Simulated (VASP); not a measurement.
Set up this calculation in VASP 6.6.1, as the native input.

| Property | Result |
| --- | --- |
| Task | single point |
| Functional | PBE |
| Potentials or basis | VASP PAW PBE potentials, release 64 (Ni, Fe, Ge_d, S) |
| Cutoff | 520 eV |
| k mesh | 4 × 4 × 4 |
| Occupations | fermi-dirac, width 0.1 eV |
| Spin | no spin polarisation |
| Dipole correction | no |
| Further INCAR settings | ALGO = Normal; EDIFF = 1e-07; NBANDS = 43 |

The structure of FeNi2GeS4 lies in POSCAR:

```
FeNi2GeS4
1.0
    0.0000000000      5.3009220000      0.0000000000
    5.3009220000      0.0000000000      0.0000000000
    2.6504610000      2.6504610000     -5.2312390000
Ni Fe Ge S
2 1 1 4
Direct
    0.7500000000      0.2500000000      0.5000000000
    0.2500000000      0.7500000000      0.5000000000
    0.0000000000      0.0000000000      0.0000000000
    0.5000000000      0.5000000000      0.0000000000
    0.1345000000      0.1345000000      0.2490000000
    0.8655000000      0.3835000000      0.7510000000
    0.6165000000      0.6165000000      0.2490000000
    0.3835000000      0.8655000000      0.7510000000
```

These files were run (other wordings do the same):

INCAR

```
SYSTEM = FeNi2GeS4
PREC = Accurate ; ENCUT = 520
EDIFF = 1E-7 ; ISMEAR = -1
SIGMA = 0.1 ; LREAL = .False.
LASPH = .True. ; NELM = 80
ALGO = Normal ; ISIF = 2
LWAVE = .False. ; LCHARG = .False.
GGA = PE ; NBANDS = 43
```

KPOINTS

```
Automatic mesh
0
Gamma
  4 4 4
  0 0 0
```

Potentials or basis: VASP PAW PBE potentials, release 64 (Ni, Fe, Ge_d, S).

The run is started by

```sh
$ cat potpaw_PBE.64/Ni/POTCAR potpaw_PBE.64/Fe/POTCAR potpaw_PBE.64/Ge_d/POTCAR potpaw_PBE.64/S/POTCAR > POTCAR
$ mpirun -np 1 vasp_std > vasp.out
```

It gave:

```json
{"Pressure": "-5.1 GPa", "Largest force": "1.897 eV/Å", "Band gap on the k mesh": "zero (band 33 reaches 5.46 eV, above the bottom of band 34 at 5.16 eV)"}
```

Caveat: the run has no spin polarisation; forces of over 1 eV/Å act on the atoms, so gaps and moduli don't describe the material at rest.

Run time: 2.5 min on 1 thread of Intel Xeon 6975P-C, with other jobs on the host, peak memory 0.3 GiB.
